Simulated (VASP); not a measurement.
Crystal: Cu.

```xyz
1
Lattice="0.0000 1.8075 1.8075 1.8075 0.0000 1.8075 1.8075 1.8075 0.0000" Properties=species:S:1:pos:R:3 pbc="T T T"
Cu    0.0000    0.0000    0.0000
```

| Property | Result |
| --- | --- |
| Program | VASP 6.6.1 |
| Task | relaxation of cell and atoms |
| Functional | revPBE |
| Potentials or basis | VASP PAW PBE potentials, release 64 (Cu) |
| Cutoff | 600 eV |
| k mesh | 13 × 13 × 13 |
| Occupations | fermi-dirac, width 0.05 eV |
| Spin | no spin polarisation |

At the start: pressure 5.9 GPa; volume 11.81 Å³/atom.

Question: Where does the relaxation end?

Answer: Over 3 steps the energy falls by 8.8 meV/atom and the volume is 12.31 Å³/atom (+4.3 %); space group Fm-3m (No. 225, to 0.1 Å) before and after.

Step by step:
```
step  energy change (eV)  largest force (eV/Å)  pressure (GPa)  volume (Å³)
   1              0.0000                0.0000            5.88        11.81
   2             -0.0069                0.0000           -2.42        12.57
   3             -0.0088                0.0000            0.04        12.31
```

Final structure:
```
Cu
1.0
     0.00000    1.83279    1.83279
     1.83279    0.00000    1.83279
     1.83279    1.83279    0.00000
Cu
1
Cartesian
  0.0000 0.0000 0.0000
```

Caveat: the PAW data sets were made with another functional, which shifts forces and pressure a little.

Run time: the revPBE cell relaxation behind this took 17 s (wall time) on one MPI rank of Intel Xeon 8259CL. The command was `mpirun -np 1 vasp_std > vasp.out`. The host was shared with other jobs.
